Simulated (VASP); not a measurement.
# SnSeO in VASP: a series of runs, part 2 of 2

VASP 6.6.1.

## 5. Relaxation of cell and atoms, LDA

INCAR

```
PREC = Accurate
ENCUT = 700
EDIFF = 1E-7
ISMEAR = -1
SIGMA = 0.02
LREAL = F
LASPH = T
NELM = 120
ALGO = Normal
ISIF = 3
LWAVE = F
LCHARG = F
LDIPOL = T
IDIPOL = 3
DIPOL = 0.5 0.5 0.307
GGA = CA
IBRION = 2
NSW = 80
EDIFFG = -0.005
GGA_COMPAT = F
NELMIN = 4
NELMDL = -8
LATTICE_CONSTRAINTS = .TRUE. .TRUE. .FALSE.
```

KPOINTS

```
Automatic mesh
0
Gamma
  12 12 1
```

POSCAR

```
SnSeO
1.0
    3.5498953373      0.0000000000      0.0000000000
   -1.7749476687      3.0742995429      0.0000000000
    0.0000000000      0.0000000000     29.2993396888
Sn O Se
1 1 1
Direct
    0.0000000000      0.0000000000      0.3159433957
    0.3333333333      0.6666666667      0.3469788418
    0.6666666667      0.3333333333      0.2586002366
```

Potentials or basis: VASP PAW LDA potentials, release 64 (Sn_d, O, Se).

Started as:

```console
> cat potpaw_LDA.64/Sn_d/POTCAR potpaw_LDA.64/O/POTCAR potpaw_LDA.64/Se/POTCAR > POTCAR
> mpirun -np 1 vasp_std > vasp.out
```

OUTCAR:

```text
PREC = Accurate
   ENCUT = 700
   EDIFF = 1E-7
   ISMEAR = -1
   LREAL = F
   LASPH = T
   NELM = 120
   ISIF = 3
   GGA = CA
   IBRION = 2
   NSW = 80
   EDIFFG = -0.005
   NELMIN = 4
   NELMDL = -8

 ion  position               nearest neighbor table
   1  0.000  0.000  0.316-   2 2.24   2 2.24   2 2.24   3 2.65   3 2.65   3 2.65
   2  0.333  0.667  0.347-   1 2.24   1 2.24   1 2.24
   3  0.667  0.333  0.259-   1 2.65   1 2.65   1 2.65

  LATTYP: Found a hexagonal cell.
 ALAT       =     3.5498953373
 C/A-ratio  =     8.2535784593

  Lattice vectors:

 A1 = (   3.5498953373,   0.0000000000,   0.0000000000)
 A2 = (  -1.7749476687,   3.0742995429,   0.0000000000)
 A3 = (   0.0000000000,   0.0000000000,  29.2993396888)

Analysis of symmetry for initial positions (statically):
=====================================================================
 Subroutine PRICEL returns:
 Original cell was already a primitive cell.

 Routine SETGRP: Setting up the symmetry group for a
 hexagonal supercell.

 Subroutine GETGRP returns: Found  6 space group operations
 (whereof  6 operations were pure point group operations)
 out of a pool of 24 trial point group operations.

The static configuration has the point symmetry C_3v.

Analysis of symmetry for dynamics (positions and initial velocities):
=====================================================================
 Subroutine PRICEL returns:
 Original cell was already a primitive cell.

 Routine SETGRP: Setting up the symmetry group for a
 hexagonal supercell.

 Subroutine GETGRP returns: Found  6 space group operations
 (whereof  6 operations were pure point group operations)
 out of a pool of 24 trial point group operations.

The dynamic configuration has the point symmetry C_3v.

 Subroutine INISYM returns: Found  6 space group operations
 (whereof  6 operations are pure point group operations),
 and found     1 'primitive' translations

----------------------------------------------------------------------------------------

                                     Primitive cell

  volume of cell :     319.7566

  direct lattice vectors                    reciprocal lattice vectors
     3.549895337  0.000000000  0.000000000     0.281698446  0.162638674  0.000000000
    -1.774947669  3.074299543  0.000000000     0.000000000  0.325277347  0.000000000
     0.000000000  0.000000000 29.299339689     0.000000000  0.000000000  0.034130462

  length of vectors
     3.549895337  3.549895337 29.299339689     0.325277347  0.325277347  0.034130462

  position of ions in fractional coordinates (direct lattice)
     0.000000000  0.000000000  0.315943396
     0.333333333  0.666666667  0.346978842
     0.666666667  0.333333333  0.258600237

  ion indices of the primitive-cell ions
   primitive index   ion index
                 1           1
                 2           2
                 3           3

[... 57 lines left out ...]
   ISTART =      0    job   : 0-new  1-cont  2-samecut
   ICHARG =      2    charge: 1-file 2-atom 10-const
   ISPIN  =      1    spin polarized calculation?
   LNONCOLLINEAR =      F non collinear calculations
   LSORBIT =      F    spin-orbit coupling
   LASPH  =      T    aspherical Exc in radial PAW
   ENCUT  =  700.0 eV  51.45 Ry    7.17 a.u.   7.66  7.66 63.21*2*pi/ulx,y,z
   NELM   =    120;   NELMIN=  4; NELMDL= -8     # of ELM steps
   EDIFF  = 0.1E-06   stopping-criterion for ELM
   LREAL  =      F    real-space projection
   EDIFFG = -.5E-02   stopping-criterion for IOM
   NSW    =     80    number of steps for IOM
   IBRION =      2    ionic relax: 0-MD 1-quasi-New 2-CG
   NFREE  =      1    steps in history (QN), initial steepest desc. (CG)
   ISIF   =      3    stress and relaxation
   ISYM   =      2    0-nonsym 1-usesym 2-fastsym
   POTIM  = 0.5000    time-step for ionic-motion
   TEBEG  =    0.0;   TEEND  =   0.0 temperature during run
   PSTRESS=    0.0 pullay stress
   NELECT =      26.0000    total number of electrons
   NUPDOWN=      -1.0000    fix difference up-down
   EMIN   =  10.00;   EMAX   =-10.00  energy-range for DOS
   EFERMI =   0.00;   METHOD = LEGACY
   ISMEAR =    -1;   SIGMA  =   0.02  broadening in eV -4-tet -1-fermi 0-gaus
   EFERMI_NEDOS =   21; number of points for ismear=-14 and -15
   IALGO  =     38    algorithm
   IMIX   =      4    mixing-type and parameters
     AMIX     =   0.40;   BMIX     =  1.00
     AMIX_MAG =   1.60;   BMIX_MAG =  1.00
  volume/ion in A,a.u.               =     106.59       719.27
  Fermi-wavevector in a.u.,A,eV,Ry     =   0.709239  1.340268  6.844007  0.503020
  Thomas-Fermi vector in A             =   1.795768
   LORBIT       =      0    0 simple, 1 ext, 2 COOP (PROOUT), +10 PAW based schemes
   GGA     = CA    functional components
   LHFCALC =     F    Hartree Fock is set to
   AEXX    =    0.0000 exact exchange contribution
   IVDW    =     0    specifies the selected vdW correction
   LEPSILON=     F    determine dielectric tensor
   LRPA    =     F    only Hartree local field effects (RPA)
 conjugate gradient relaxation of ions
 non-spin polarized calculation
  energy-cutoff  :      700.00
  volume of cell :      319.76
 maximum number of plane-waves:     13561
 NGX is ok and might be reduce to    32
   NGX = 15   NGY = 15   NGZ =127

--------------------------------------- Ionic step        1  -------------------------------------------

 number of electron      25.9999998 magnetization

 Free energy of the ion-electron system (eV)
  ---------------------------------------------------
  ext. energy  EPLUGINS =         0.00000000
  ---------------------------------------------------
  free energy    TOTEN  =       -16.13338479 eV

  energy without entropy =      -16.13221377  energy(sigma->0) =      -16.13279928

------------------------ aborting loop because EDIFF is reached ----------------------------------------

  FORCE on cell =-STRESS in cart. coord.  units (eV):
  Direction    XX          YY          ZZ          XY          YZ          ZX
  --------------------------------------------------------------------------------------
  -------------------------------------------------------------------------------------
  Total       -2.2663001     -2.2663001     -1.2843952      0.0000000      0.0000000     -0.0000000
  in kB      -11.3555567    -11.3555567     -6.4356096      0.0000000      0.0000000     -0.0000000
  external PRESSURE =      -9.7155744 kB  Pullay stress =       0.0000000 kB
[... 92 lines left out ...]
  FREE ENERGIE OF THE ION-ELECTRON SYSTEM (eV)
  ---------------------------------------------------
  free  energy   TOTEN  =       -16.1924426012 eV

  energy  without entropy=      -16.1908171027  energy(sigma->0) =      -16.19162985

[... ionic steps 4 to 11 ...]

--------------------------------------- Ionic step       12  -------------------------------------------

 number of electron      26.0000005 magnetization

------------------------ aborting loop because EDIFF is reached ----------------------------------------
[... 69 lines left out ...]
--------------------------------------- Ionic step       14  -------------------------------------------

 number of electron      26.0000005 magnetization

 dipolmoment           0.000000      0.000000      0.018744 electrons x Angstroem

 Free energy of the ion-electron system (eV)
  ---------------------------------------------------
  ext. energy  EPLUGINS =         0.00000000
  ---------------------------------------------------
  free energy    TOTEN  =       -16.19505166 eV

  energy without entropy =      -16.19380703  energy(sigma->0) =      -16.19442934

 E-fermi :  -3.4026     XC(G=0):  -2.2719

 val. band max:       -3.4593236686   @ k =   0.0833   0.0000   0.0000
 cond. band min:      -3.3774943106   @ k =   0.0833   0.0000   0.0000
 fundamental gap:      0.0818293580
 Fermi energy:        -3.4026139107

 k-point     1 :       0.0000    0.0000    0.0000
  band No.  band energies     occupation
      1     -25.5037      2.00000
      2     -25.4502      2.00000
      3     -25.4502      2.00000
      4     -25.3397      2.00000
      5     -25.3397      2.00000
      6     -22.3656      2.00000
[... 359 lines left out ...]
      6     -21.2175      2.00000
[... 9 lines left out ...]
     16       1.9931      0.00000
     17       2.3883      0.00000

------------------------ aborting loop because EDIFF is reached ----------------------------------------

 vacuum level on the upper side and lower side of the slab       (xc-potential included)         0.098        -0.228

  FORCE on cell =-STRESS in cart. coord.  units (eV):
  Direction    XX          YY          ZZ          XY          YZ          ZX
  --------------------------------------------------------------------------------------
  -------------------------------------------------------------------------------------
  Total       -0.0085819     -0.0085819     -0.0443779      0.0000000     -0.0000000      0.0000000
  in kB       -0.0453598     -0.0453598     -0.2345593      0.0000000     -0.0000000      0.0000000
  external PRESSURE =      -0.1084263 kB  Pullay stress =       0.0000000 kB
[... 18 lines left out ...]
  FREE ENERGIE OF THE ION-ELECTRON SYSTEM (eV)
  ---------------------------------------------------
  free  energy   TOTEN  =       -16.1950516595 eV

  energy  without entropy=      -16.1938070273  energy(sigma->0) =      -16.19442934

 reached required accuracy - stopping structural energy minimisation

 vacuum level on the upper side and lower side of the slab         2.194         1.862
```

Run time: 20 min. Hardware: 1 thread of AMD EPYC 9R45 (Zen 5), shared host; peak memory 0.57 GiB.

What came out:

| Quantity | Value |
| --- | --- |
| Free energy | -16.1951 eV |
| Relaxed cell | a = 3.456 Å, b = 3.456 Å, c = 29.299 Å, α = 90.00°, β = 90.00°, γ = 120.00° |
| Space group after relaxing (to 0.1 Å) | P3m1 (No. 156) |
| Energy gained by relaxing | 20.6 meV/atom |
| Ionic steps | 14 |
| Largest force after relaxing | 0.003 eV/Å |
| Band gap on the k mesh | zero (bands 13 and 14 overlap by 0.11 eV) |

Forces on the atoms (eV/Å):
```
Sn   0.000  0.000 -0.003
O    0.000  0.000  0.001
Se   0.000  0.000  0.003
```

Step by step:
```
step  energy change (eV)  largest force (eV/Å)  pressure (GPa)  volume (Å³)
   1              0.0000                0.4807           -0.97       319.76
   2             -0.0313                0.5429            0.80       296.87
   3             -0.0591                0.1451            0.00       305.79
   4             -0.0590                0.1484            0.03       305.52
   5             -0.0601                0.0811            0.02       305.21
   6             -0.0603                0.1276            0.02       304.65
   7             -0.0605                0.0734            0.02       304.92
   8             -0.0609                0.0444           -0.02       304.83
   9             -0.0612                0.0145           -0.07       304.69
  10             -0.0614                0.0148           -0.06       304.25
  11             -0.0616                0.0345           -0.03       302.95
  12             -0.0616                0.0283           -0.04       303.24
  13             -0.0617                0.0143           -0.02       303.18
  14             -0.0617                0.0034           -0.01       303.13
```

Final structure:
```
CELL_PARAMETERS angstrom
3.45635 0.00000 0.00000
-1.72818 2.99329 0.00000
0.00000 0.00000 29.29934
ATOMIC_POSITIONS crystal
Sn 0.00000 0.00000 0.31653
O 0.33333 0.66667 0.34674
Se 0.66667 0.33333 0.25825
```

Levels at points of the mesh, in eV from the Fermi level:
| k point | band 9 | band 10 | band 11 | band 12 | band 13 | band 14 | band 15 | band 16 | band 17 |
| --- | --- | --- | --- | --- | --- | --- | --- | --- | --- |
| (0.00, 0.00, 0.00) | -3.85 | -3.85 | -2.71 | -0.42 | 0.13 | 0.13 | 3.86 | 5.02 | 5.30 |
| (0.50, 0.00, 0.00) | -6.02 | -4.84 | -3.49 | -2.02 | -0.97 | 0.49 | 3.87 | 5.28 | 5.90 |

Caveat: the relaxation moved the vacuum too, so the length across it says nothing of the material; spin-orbit coupling is left out, which moves the levels of the heavy elements.

## 6. Summary

```tsv
level	potentials or basis	cell	cutoff (eV)	second try	gap on the mesh (eV)	relaxed volume (Å³/atom)
LDA	VASP PAW LDA potentials, release 64 (Sn_d, O, Se)	relaxed from a = 3.550, b = 3.550, c = 29.299 Å, angles 90.0, 90.0, 120.0°, 3 atoms, atomic positions A	800	crashed	none	101.11
PBE	VASP PAW PBE potentials, release 64 (Sn_d, O, Se)	relaxed from a = 3.383, b = 3.383, c = 18.000 Å, angles 90.0, 90.0, 120.0°, 3 atoms, atomic positions B	700	-	none	65.54
PBEsol	VASP PAW PBE potentials, release 64 (Sn_d, O, Se)	relaxed from a = 3.550, b = 3.550, c = 29.299 Å, angles 90.0, 90.0, 120.0°, 3 atoms, atomic positions A	700	-	none	103.30
LDA	VASP PAW LDA potentials, release 64 (Sn_d, O, Se)	relaxed from a = 3.550, b = 3.550, c = 29.299 Å, angles 90.0, 90.0, 120.0°, 3 atoms, atomic positions A	700	-	none	101.04
```

Alike in all rows: task relaxation of cell and atoms; no spin polarisation; k mesh 12 × 12 × 1; smearing fermi-dirac 0.02 eV.

Caveats: the relaxation moved the vacuum too, so the length across it says nothing of the material; spin-orbit coupling is left out, which moves the levels of the heavy elements; the PAW data sets were made with another functional, which shifts forces and pressure a little (at least some runs).

Total energies depend on the potentials used, so only differences within one code and one set of settings carry meaning.

The gap in the log of VASP goes by the Fermi energy; the results here count the filled bands.